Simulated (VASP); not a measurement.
A run of VASP 6.6.1 is set up as follows.

The input INCAR:

```
PREC     = Accurate       # precision mode
ENCUT    = 500            # plane-wave cutoff, eV
EDIFF    = 1E-6           # SCF threshold, eV
ISMEAR   = 0              # smearing method
SIGMA    = 0.2            # smearing width, eV
LREAL    = False          # projectors in reciprocal space
LASPH    = True           # aspherical terms in the spheres
NELM     = 120            # most SCF steps
ALGO     = Normal         # electronic algorithm
ISIF     = 2              # what is computed and relaxed
LWAVE    = False          # write WAVECAR
LCHARG   = False          # write CHGCAR
GGA      = PE             # functional
NBANDS   = 25             # bands
GGA_COMPAT= False
```

File KPOINTS:

```
regular mesh
0
Gamma
  6 6 2
```

POSCAR

```
Si3B
1.0
    1.5418865613     -4.6402044137      0.0000000000
    1.5418865613      4.6402044137      0.0000000000
    0.0000000000      0.0000000000      6.9475744322
Si B
6 2
Direct
    0.6109022970      0.3890977030      0.7500000000
    0.8725643577      0.1274356423      0.5629921346
    0.8725643577      0.1274356423      0.9370078654
    0.3890977030      0.6109022970      0.2500000000
    0.1274356423      0.8725643577      0.0629921346
    0.1274356423      0.8725643577      0.4370078654
    0.2754880875      0.7245119125      0.7500000000
    0.7245119125      0.2754880875      0.2500000000
```

Potentials or basis: VASP PAW PBE potentials, release 64 (Si, B).

Run with:

```sh
$ cat potpaw_PBE.64/Si/POTCAR potpaw_PBE.64/B/POTCAR > POTCAR
$ mpirun -np 1 vasp_std > vasp.out
```

Q: Estimate the largest force.

A: 0.058 eV/Å.

Q: Predict the band gap on the k mesh.

A: Zero (bands 15 and 16 overlap by 4.33 eV).

Q: Estimate the pressure.

A: 0.2 GPa.

Forces in eV/Å, atoms in the order of the input:
```
Si   0.000 -0.004  0.000
Si   0.000 -0.018  0.055
Si   0.000 -0.018 -0.055
Si   0.000  0.004  0.000
Si   0.000  0.018  0.055
Si   0.000  0.018 -0.055
B    0.000  0.003  0.000
B    0.000 -0.003  0.000
```

Caveat: the k points lie up to 0.45 Å⁻¹ apart, too coarse for converged energies and pressures of a metal.

Timing: the PBE single point behind this (8 atoms in its input) needed 62 s (wall time) on one MPI rank of Intel Xeon (Emerald Rapids). The host was shared, so the time is rough.
